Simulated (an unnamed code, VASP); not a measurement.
CsBr in VASP and in the unnamed code

Contents of INCAR:

```
SYSTEM = CsBr
  PREC = Accurate
  ENCUT = 500
  EDIFF = 1E-6
  ISMEAR = 0
  SIGMA = 0.05
  LREAL = .FALSE.
  LASPH = .TRUE.
  NELM = 120
  ALGO = Normal
  ISIF = 2
  LWAVE = .FALSE.
  LCHARG = .TRUE.
  GGA = PS
  LELF = .TRUE.
  LVHAR = .TRUE.
  NBANDS = 15
  GGA_COMPAT = .FALSE.
```

The input KPOINTS:

```
Automatic mesh
0
G
  6 6 6
  0 0 0
```

File POSCAR:

```
CsBr
1.0
    4.1342037484      0.0000000000      0.0000000000
    0.0000000000      4.1342037484      0.0000000000
    0.0000000000      0.0000000000      4.1342037484
Cs Br
1 1
Direct
    0.0292649749      0.0000000000      0.0000000000
    0.4513231538      0.5000000000      0.5000000000
```

Input for the unnamed code:

```yaml
crystal:
  lattice:
    - [4.1342037484, 0.0, 0.0]
    - [0.0, 4.1342037484, 0.0]
    - [0.0, 0.0, 4.1342037484]
  atoms:
    - { symbol: Cs, position: [0.0292649749, 0.0, 0.0] }
    - { symbol: Br, position: [0.4513231538, 0.5, 0.5] }
basis:
  ecutwfc: 420
kpoints:
  mp_grid: { grid: [6, 6, 6] }
hamiltonian:
  xc: pbesol
scf:
  occupations: { method: gaussian, width: 0.05 }
output:
  forces: true
  stress: true
  eigenvalues: true
```

Change from the starting cell: mode 4 frozen in at -0.206 Å, equal normal strain along x, y and z -0.0250.

Alike in both runs: task single point; functional PBEsol; k mesh 6 × 6 × 6; occupations gaussian, width 0.05 eV; no spin polarisation.

```csv
,VASP,unnamed code
version,VASP 6.6.1,unnamed code
potentials or method,"VASP PAW PBE potentials, release 64 (Cs_sv, Br), cutoff 500 eV","scalar-relativistic, plane waves, PAW"
valence electrons in the cell,16,16
```

VASP gave:

```
gap on the k mesh at the Fermi level (eV)                     : 4.58
least direct gap on the mesh (eV)                             : 4.58
pressure (GPa)                                                : 2.3
traceless stress, the component that is largest in VASP (GPa) : -0.37
rms of the force components (eV/Å)                            : 0.262
```

**Question.** Estimate the unnamed code's values.

**Answer.** gap on the k mesh at the Fermi level (eV): 4.60; least direct gap on the mesh (eV): 4.60; pressure (GPa): 2.2; traceless stress, the component that is largest in VASP (GPa): -0.36; rms of the force components (eV/Å): 0.256.

VASP's potentials were made for PBE, not for PBEsol. Atom by atom the forces differ by 0.006 eV/Å (rms over components). With one functional, cell and mesh, what is left measures potentials, basis and numerics.

Spin-orbit coupling is off throughout.

How long it took:

|  | VASP | unnamed code |
| --- | --- | --- |
| wall time | not given | 3.3 s |
| run on | 1 core | 1 thread |
| processor | Intel Xeon 8259CL | Arm Neoverse V2 |
| launch command | `mpirun -np 1 vasp_std > vasp.out` | `dft run input.yaml --threads 1 --pin off --max-ram 2048MiB --backend cpu --events-out ev --progress --plain --runs-dir out` |

Each run was timed once on a shared host, so it is rough. A run may also have computed things that aren't shown. The unnamed code was a development build.
